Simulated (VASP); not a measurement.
# VN (Fm-3m) in VASP: single point with PBE+U

Aim: the single point of VN with PBE+U.

Everything below comes from runs of VASP 6.6.1. Logs are shortened: lines on timing, memory, paths and dates and some standing lists are left out, and cuts for length are marked.

### Step 1. The cell of the first run

The structure is cubic, space group Fm-3m (No. 225). Conventional cell: a = 4.125 Å, b = 4.125 Å, c = 4.125 Å, α = 90.00°, β = 90.00°, γ = 90.00°. Within 2.7 Å of V (site symmetry m-3m) lie 6 N at 2.06 Å. N (site symmetry m-3m) has 6 V at 2.06 Å within 2.7 Å.

### Step 2. Single point, PBE+U, collinear spin, ferromagnetic start

Contents of INCAR:

```
ALGO = Normal
EDIFF = 1E-6
ENCUT = 600
GGA = PE
GGA_COMPAT = F
ISIF = 2
ISMEAR = 0
ISPIN = 2
LASPH = T
LCHARG = F
LDAU = T
LDAUJ = 0.33 0
LDAUL = 2 -1
LDAUPRINT = 1
LDAUTYPE = 1
LDAUU = 4.2 0
LMAXMIX = 4
LORBIT = 11
LREAL = F
LWAVE = F
MAGMOM = 0.3 0
NBANDS = 20
NELM = 200
PREC = Accurate
SIGMA = 0.1
```

Contents of KPOINTS:

```
k-points
0
Gamma
  6 6 6
```

Contents of POSCAR:

```
VN
1.0
    0.0000000000      2.0624650000      2.0624650000
    2.0624650000      0.0000000000      2.0624650000
    2.0624650000      2.0624650000      0.0000000000
V N
1 1
Direct
    0.6390000000      0.5690000000      0.8660000000
    1.1390000000      1.0690000000      1.3660000000
```

Potentials or basis: VASP PAW PBE potentials, release 64 (V_sv, N).

The run is started by

```sh
> cat potpaw_PBE.64/V_sv/POTCAR potpaw_PBE.64/N/POTCAR > POTCAR
> mpirun -np 1 vasp_std > vasp.out
```

OUTCAR:

```text
EDIFF = 1E-6
   ENCUT = 600
   GGA = PE
   ISIF = 2
   ISMEAR = 0
   ISPIN = 2
   LASPH = T
   LORBIT = 11
   LREAL = F
   NELM = 200
   PREC = Accurate

 ion  position               nearest neighbor table
   1  0.639  0.569  0.866-   2 2.06   2 2.06   2 2.06   2 2.06   2 2.06   2 2.06
   2  0.139  0.069  0.366-   1 2.06   1 2.06   1 2.06   1 2.06   1 2.06   1 2.06

  LATTYP: Found a face centered cubic cell.
 ALAT       =     4.1249300000

  Lattice vectors:

 A1 = (   0.0000000000,   2.0624650000,   2.0624650000)
 A2 = (   2.0624650000,   0.0000000000,   2.0624650000)
 A3 = (   2.0624650000,   2.0624650000,   0.0000000000)

Analysis of symmetry for initial positions (statically):
=====================================================================
 Subroutine PRICEL returns:
 Original cell was already a primitive cell.

 Routine SETGRP: Setting up the symmetry group for a
 face centered cubic supercell.

 Subroutine GETGRP returns: Found 48 space group operations
 (whereof  1 operations were pure point group operations)
 out of a pool of 48 trial point group operations.

The static configuration has the point symmetry C_1 .
 The point group associated with its full space group is O_h .

Analysis of symmetry for dynamics (positions and initial velocities):
=====================================================================
 Subroutine PRICEL returns:
 Original cell was already a primitive cell.

 Routine SETGRP: Setting up the symmetry group for a
 face centered cubic supercell.

 Subroutine GETGRP returns: Found 48 space group operations
 (whereof  1 operations were pure point group operations)
 out of a pool of 48 trial point group operations.

The dynamic configuration has the point symmetry C_1 .
 The point group associated with its full space group is O_h .

Analysis of structural, dynamic, and magnetic symmetry:
[... 170 lines left out ...]
  o =  0.2157  v =  0.0000  0.0000  0.0000  0.0000  0.0000  0.0000  0.0000 -0.0005 -0.0000 -1.0000      0.0000  0.0000  0.0000  0.0000  0.0000  0.0000  0.0000  0.0000  0.0000  0.0000
  o =  0.2157  v =  0.0000  0.0000  0.0000  0.0000  0.0000 -0.0000  0.0000  1.0000  0.0000 -0.0005      0.0000  0.0000  0.0000  0.0000  0.0000  0.0000  0.0000  0.0000  0.0000  0.0000
  o =  0.2786  v =  0.0000  0.0000  0.0047 -0.0000  1.0000  0.0000  0.0000  0.0000  0.0000  0.0000      0.0000  0.0000  0.0000  0.0000  0.0000  0.0000  0.0000  0.0000  0.0000  0.0000
  o =  0.2786  v =  0.0000  0.0000  1.0000  0.0000 -0.0047  0.0000  0.0000  0.0000  0.0000  0.0000      0.0000  0.0000  0.0000  0.0000  0.0000  0.0000  0.0000  0.0000  0.0000  0.0000
  o =  0.6488  v =  0.0000 -0.7255  0.0000 -0.6883  0.0000  0.0000  0.0000  0.0000  0.0000  0.0000      0.0000  0.0000  0.0000  0.0000  0.0000  0.0000  0.0000  0.0000  0.0000  0.0000
  o =  0.6488  v =  0.0000 -0.6883 -0.0000  0.7255  0.0000  0.0000  0.0000  0.0000  0.0000  0.0000      0.0000  0.0000  0.0000  0.0000  0.0000  0.0000  0.0000  0.0000  0.0000  0.0000
  o =  0.6488  v =  1.0000  0.0000  0.0000  0.0000  0.0000  0.0000  0.0000  0.0000  0.0000  0.0000      0.0000  0.0000  0.0000  0.0000  0.0000  0.0000  0.0000  0.0000  0.0000  0.0000

 number of electron      17.9999998 magnetization       1.9176272

 Free energy of the ion-electron system (eV)
  ---------------------------------------------------
  ext. energy  EPLUGINS =         0.00000000
  ---------------------------------------------------
  free energy    TOTEN  =       -15.52479886 eV

  energy without entropy =      -15.51464749  energy(sigma->0) =      -15.51972317

 E-fermi :  11.6697     XC(G=0): -13.4919

 val. band max:       11.6447017325   @ k =   0.5000   0.3333   0.0000
 cond. band min:      11.7054063703   @ k =   0.5000   0.5000   0.0000
 fundamental gap:      0.0607046378
 Fermi energy:        11.6697191501

 spin component 1

 k-point     1 :       0.0000    0.0000    0.0000
  band No.  band energies     occupation
      1     -54.0201      1.00000
      2     -27.6729      1.00000
      3     -27.6729      1.00000
      4     -27.6729      1.00000
      5      -5.8739      1.00000
      6       9.1129      1.00000
[... 344 lines left out ...]
      6       5.3571      1.00000
[... 12 lines left out ...]
     19      35.4338      0.00000
     20      41.3751      0.00000
 Fermi energy:        11.6697191501

 spin component 2

 k-point     1 :       0.0000    0.0000    0.0000
  band No.  band energies     occupation
      1     -52.1470      1.00000
      2     -25.8104      1.00000
      3     -25.8104      1.00000
      4     -25.8104      1.00000
      5      -5.7544      1.00000
      6       9.9302      1.00000
[... 357 lines left out ...]
     19      36.4353      0.00000
     20      41.6422      0.00000

------------------------ aborting loop because EDIFF is reached ----------------------------------------

  FORCE on cell =-STRESS in cart. coord.  units (eV):
  Direction    XX          YY          ZZ          XY          YZ          ZX
  --------------------------------------------------------------------------------------
  -------------------------------------------------------------------------------------
  Total        3.7266730      3.7266730      3.7266730     -0.0000000      0.0000000      0.0000000
  in kB      340.2844553    340.2844553    340.2844553     -0.0000000      0.0000000      0.0000000
  external PRESSURE =     340.2844553 kB  Pullay stress =       0.0000000 kB

 VOLUME and BASIS-vectors are now :
 -----------------------------------------------------------------------------
  energy-cutoff  :      600.00
  volume of cell :       17.55
      direct lattice vectors                 reciprocal lattice vectors
     0.000000000  2.062465000  2.062465000    -0.242428356  0.242428356  0.242428356
     2.062465000  0.000000000  2.062465000     0.242428356 -0.242428356  0.242428356
     2.062465000  2.062465000  0.000000000     0.242428356  0.242428356 -0.242428356

 POSITION                                       TOTAL-FORCE (eV/Angst)
 -----------------------------------------------------------------------------------
      2.95964      3.10401      2.49146         0.000000      0.000000      0.000000
      0.89717      1.04154      0.42899        -0.000000     -0.000000     -0.000000
 -----------------------------------------------------------------------------------
    total drift:                                0.000012     -0.000031      0.000002

  FREE ENERGIE OF THE ION-ELECTRON SYSTEM (eV)
  ---------------------------------------------------
  free  energy   TOTEN  =       -15.5247988614 eV

  energy  without entropy=      -15.5146474883  energy(sigma->0) =      -15.51972317

 total charge

# of ion       s       p       d       tot
------------------------------------------
    1        2.245   6.289   3.111  11.644
    2        1.243   2.559   0.000   3.802
--------------------------------------------------
tot          3.487   8.847   3.111  15.446

 magnetization (x)

# of ion       s       p       d       tot
------------------------------------------
    1        0.009   0.007   1.854   1.870
    2       -0.008  -0.070   0.000  -0.078
--------------------------------------------------
tot          0.001  -0.063   1.854   1.792
```

OSZICAR:

```text
N       E                     dE             d eps       ncg     rms          rms(c)
DAV:   1     0.193982763890E+03    0.19398E+03   -0.10968E+04  1280   0.113E+03
DAV:   2    -0.142357835997E+02   -0.20822E+03   -0.19822E+03  1340   0.364E+02
DAV:   3    -0.210250600461E+02   -0.67893E+01   -0.67299E+01  1424   0.724E+01
DAV:   4    -0.210622638988E+02   -0.37204E-01   -0.37198E-01  1420   0.567E+00
DAV:   5    -0.210624801469E+02   -0.21625E-03   -0.21625E-03  1420   0.415E-01    0.291E+01
DAV:   6    -0.160137982196E+02    0.50487E+01   -0.16201E+01  1524   0.492E+01    0.874E+00
DAV:   7    -0.153075651571E+02    0.70623E+00   -0.44274E+00  1384   0.226E+01    0.880E+00
DAV:   8    -0.153908231023E+02   -0.83258E-01   -0.73651E-01  1320   0.803E+00    0.320E+00
DAV:   9    -0.155571656945E+02   -0.16634E+00   -0.22776E-01  1364   0.407E+00    0.228E+00
DAV:  10    -0.155591083693E+02   -0.19427E-02   -0.52457E-02  1408   0.207E+00    0.186E+00
DAV:  11    -0.155311264084E+02    0.27982E-01   -0.18855E-02  1380   0.152E+00    0.118E+00
DAV:  12    -0.155220533368E+02    0.90731E-02   -0.21384E-02  1372   0.175E+00    0.423E-01
DAV:  13    -0.155236471422E+02   -0.15938E-02   -0.68086E-03  1324   0.637E-01    0.292E-01
DAV:  14    -0.155245207522E+02   -0.87361E-03   -0.54322E-04  1320   0.217E-01    0.155E-01
DAV:  15    -0.155247784644E+02   -0.25771E-03   -0.16989E-04  1368   0.101E-01    0.752E-02
DAV:  16    -0.155248009318E+02   -0.22467E-04   -0.54231E-05  1376   0.727E-02    0.276E-02
DAV:  17    -0.155247978997E+02    0.30320E-05   -0.73924E-06  1328   0.258E-02    0.113E-02
DAV:  18    -0.155247988614E+02   -0.96167E-06   -0.15531E-06   920   0.127E-02
   1 F= -.15524799E+02 E0= -.15519723E+02  d E =-.101514E-01  mag=     1.9163
```

It took 20 s on 1 thread of Intel Xeon 8259CL, shared host; peak memory 0.15 GiB.

Results:

| Quantity | Value |
| --- | --- |
| Free energy | -15.5248 eV |
| Pressure | 34.0 GPa |
| Net moment | 1.92 μB per cell |
| Site moments | V +1.87; N -0.08 μB |
| Valence electrons inside the program's atomic spheres | V 11.64; N 3.80 |

Levels at points of the mesh, in eV from the Fermi level:
Spin up:
| k point | band 7 | band 8 | band 9 | band 10 | band 11 | band 12 | band 13 | band 14 |
| --- | --- | --- | --- | --- | --- | --- | --- | --- |
| (0.00, 0.00, 0.00) | -2.56 | -2.56 | -1.63 | -1.63 | -1.63 | 0.44 | 0.44 | 6.07 |
| (0.50, 0.00, 0.00) | -5.50 | -5.50 | -0.34 | -0.34 | 0.70 | 5.84 | 5.84 | 6.23 |
| (0.50, 0.50, 0.00) | -4.69 | -3.15 | -3.15 | 0.04 | 0.04 | 1.45 | 3.61 | 10.26 |
Spin down:
```tsv
k point	band 5	band 6	band 7	band 8	band 9	band 10	band 11	band 12
(0.00, 0.00, 0.00)	-17.42	-1.74	-1.74	-1.74	1.49	1.49	1.49	1.54
(0.50, 0.00, 0.00)	-14.73	-7.93	-4.96	-4.96	3.86	3.86	4.29	6.66
(0.50, 0.50, 0.00)	-15.51	-6.07	-3.13	-3.13	-1.25	2.58	4.67	4.68
```

Eigenvalues of the final occupation matrices:
```tsv
site	spin	trace	eigenvalues
site 1 d	1	2.50	0.28 0.28 0.65 0.65 0.65
site 1 d	2	0.64	0.07 0.07 0.07 0.22 0.22
```

Caveat: the k points lie up to 0.44 Å⁻¹ apart. The state reached can hang on the start; a lower one may exist.
